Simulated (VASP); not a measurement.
Write the native input for VASP 6.6.1 that does the following.

- Task: single point
- Functional: HSE06
- Potentials or basis: VASP PAW PBE potentials, release 64 (W_sv, S)
- Cutoff: 520 eV
- k mesh: 6 × 6 × 1
- Occupations: gaussian, width 0.01 eV
- Spin: no spin polarisation
- Dipole correction: yes
- Grid for exact exchange (PRECFOCK): Normal
- Further INCAR settings: ALGO = Normal; EDIFF = 1e-06; NBANDS = 20
- Share of exact exchange: 0.25
- Screening parameter: 0.2079 1/Å

WS2, a slab with vacuum:

```
W S
1.0
     3.21211    0.00000    0.00000
    -1.60606    2.75423    0.00000
     0.00000    0.00000   30.83257
W S
1 2
Cartesian
  0.0000 1.8343 9.0000
  1.6061 0.9190 10.5540
  1.6061 0.9190 7.4460
```

This cell differs from its parent crystal: uniaxial x strain +1.0%.

The input as run:

POSCAR

```
WS2
1.0
    3.2121141405      0.0000000000      0.0000000000
   -1.6060570703      2.7542301441      0.0000000000
    0.0000000000      0.0000000000     30.8325707176
W S
1 2
Direct
    0.3330028690      0.6660057380      0.2918991116
    0.6668318988      0.3336637977      0.3423004083
    0.6668318988      0.3336637977      0.2414978149
```

INCAR.step1

```
PREC = Accurate
ENCUT = 520
EDIFF = 1E-5
ISMEAR = 0
SIGMA = 0.01
LREAL = F
LASPH = T
NELM = 80
ALGO = Normal
ISIF = 2
LWAVE = T
LCHARG = F
LDIPOL = T
IDIPOL = 3
DIPOL = 0.5 0.5 0.292
GGA = PE
NBANDS = 20
```

INCAR.step2

```
PREC = Accurate
ENCUT = 520
EDIFF = 1E-6
ISMEAR = 0
SIGMA = 0.01
LREAL = F
LASPH = T
NELM = 80
ALGO = Normal
ISIF = 2
LWAVE = F
LCHARG = F
LDIPOL = T
IDIPOL = 3
DIPOL = 0.5 0.5 0.292
GGA = PE
LHFCALC = T
HFSCREEN = 0.2079
PRECFOCK = Normal
ISTART = 1
NBANDS = 20
```

KPOINTS

```
regular mesh
0
Gamma
  6 6 1
```

Potentials or basis: VASP PAW PBE potentials, release 64 (W_sv, S).

Run with:

```bash
$ cat potpaw_PBE.64/W_sv/POTCAR potpaw_PBE.64/S/POTCAR > POTCAR
$ cp INCAR.step1 INCAR
$ mpirun -np 1 vasp_std > vasp.out
$ cp INCAR.step2 INCAR
$ mpirun -np 1 vasp_std > vasp.out
```

Results of the run:

```
Largest force          : 0.249 eV/Å
Band gap on the k mesh : 2.19 eV (least direct gap 2.21 eV)
```

Caveat: the cell differs from its parent crystal (uniaxial x strain +1.0%); the PAW data sets were made with another functional, which shifts forces and pressure a little; spin-orbit coupling is left out, which moves the levels of the heavy elements.

Wall time 94 min on 1 thread of Oxide Virtual Turin-like Processor (shared host), peak memory 0.51 GiB.
